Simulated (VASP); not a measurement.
Wanted: the native input for a VASP 6.6.1 run.

| Property | Result |
| --- | --- |
| Task | single point |
| Functional | HSE06 |
| Potentials or basis | VASP PAW PBE potentials, release 64 (In_d, P) |
| Cutoff | 520 eV |
| k mesh | 4 × 4 × 4 |
| Occupations | fermi-dirac, width 0.05 eV |
| Spin | no spin polarisation |
| Dipole correction | no |
| Grid for exact exchange (PRECFOCK) | Normal |
| Further INCAR settings | ALGO = Normal; EDIFF = 1e-06; NBANDS = 16 |
| Share of exact exchange | 0.25 |
| Screening parameter | 0.2079 1/Å |

InP (zinc blende type):

```
CELL_PARAMETERS angstrom
0.00000 2.98000 2.98000
2.98000 0.00000 2.98000
2.98000 2.98000 0.00000
ATOMIC_POSITIONS crystal
In 0.00581 0.00581 0.00581
P 0.25000 0.25000 0.25000
```

One way to write it, as run:

POSCAR

```
InP
1.0
    0.0000000000      2.9800000000      2.9800000000
    2.9800000000      0.0000000000      2.9800000000
    2.9800000000      2.9800000000      0.0000000000
In P
1 1
Direct
    0.0058122510      0.0058122510      0.0058122510
    0.2500000000      0.2500000000      0.2500000000
```

INCAR.step1

```
SYSTEM = InP
PREC = Accurate ; ENCUT = 520
EDIFF = 1E-5 ; ISMEAR = -1
SIGMA = 0.05 ; LREAL = .FALSE.
LASPH = .TRUE. ; NELM = 80
ALGO = Normal ; ISIF = 2
LWAVE = .TRUE. ; LCHARG = .FALSE.
NBANDS = 16 ; GGA = PE
```

INCAR.step2

```
SYSTEM = InP
PREC = Accurate ; ENCUT = 520
EDIFF = 1E-6 ; ISMEAR = -1
SIGMA = 0.05 ; LREAL = .FALSE.
LASPH = .TRUE. ; NELM = 80
ALGO = Normal ; ISIF = 2
LWAVE = .FALSE. ; LCHARG = .FALSE.
GGA = PE ; LHFCALC = .TRUE.
HFSCREEN = 0.2079 ; PRECFOCK = Normal
NBANDS = 16 ; ISTART = 1
```

KPOINTS

```
Automatic mesh
0
G
  4 4 4
  0 0 0
```

Potentials or basis: VASP PAW PBE potentials, release 64 (In_d, P).

The run is started by

```console
$ cat potpaw_PBE.64/In_d/POTCAR potpaw_PBE.64/P/POTCAR > POTCAR
$ cp INCAR.step1 INCAR
$ mpirun -np 1 vasp_std > vasp.out
$ cp INCAR.step2 INCAR
$ mpirun -np 1 vasp_std > vasp.out
```

Results of the run:

- Pressure: -1.8 GPa
- Largest force: 0.498 eV/Å
- Band gap on the k mesh: 1.16 eV

Caveat: the k points lie up to 0.46 Å⁻¹ apart; the PAW data sets were made with another functional, which shifts forces and pressure a little; spin-orbit coupling is left out, which moves the levels of the heavy elements.

Wall time 9.4 min on 1 thread of Intel Xeon 8481C, on a shared host, peak memory 0.29 GiB.
